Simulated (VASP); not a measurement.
Set up this calculation in VASP 6.6.1, as the native input.

```yaml
Task: single point
Functional: PBE
Potentials_or_basis: VASP PAW PBE potentials, release 64 (Zn, In_d, O)
Cutoff: 520 eV
k_mesh: 18 × 18 × 8
Occupations: gaussian, width 0.1 eV
Spin: no spin polarisation
Dipole_correction: no
Further_INCAR_settings: ALGO = Normal; EDIFF = 1e-06; NBANDS = 30
```

The structure of Zn2InO lies in POSCAR:

```
Zn2InO
1.0
    3.1745617025      0.0000000000      0.0000000000
   -1.5872808512      2.7492510802      0.0000000000
    0.0000000000      0.0000000000      7.1513366251
Zn In O
2 1 1
Direct
    0.0000000000      0.0000000000      0.1816832111
    0.0000000000      0.0000000000      0.8183167889
    0.6666666667      0.3333333333      0.5000000000
    0.3333333333      0.6666666667      0.0000000000
```

The cell was generated, and may not be a known phase.

These files were run (other wordings do the same):

INCAR

```
SYSTEM = Zn2InO
PREC = Accurate ; ENCUT = 520
EDIFF = 1E-6 ; ISMEAR = 0
SIGMA = 0.1 ; LREAL = .False.
LASPH = .True. ; NELM = 80
ALGO = Normal ; ISIF = 2
LWAVE = .False. ; LCHARG = .False.
GGA = PE ; NBANDS = 30
```

KPOINTS

```
regular mesh
0
Gamma
  18 18 8
  0 0 0
```

Potentials or basis: VASP PAW PBE potentials, release 64 (Zn, In_d, O).

Command:

```sh
$ cat potpaw_PBE.64/Zn/POTCAR potpaw_PBE.64/In_d/POTCAR potpaw_PBE.64/O/POTCAR > POTCAR
$ mpirun -np 1 vasp_std > vasp.out
```

It gave:

* Pressure: 0.3 GPa
* Largest force: 0.037 eV/Å
* Band gap on the k mesh: zero (an odd number of electrons rules out a gap without spin polarisation)

Caveat: spin-orbit coupling is left out, which moves the levels of the heavy elements.

Run time: 93 s on 1 thread of Intel(R) Xeon(R) 6975P-C (Granite Rapids), with other jobs on the host, peak memory 0.43 GiB.
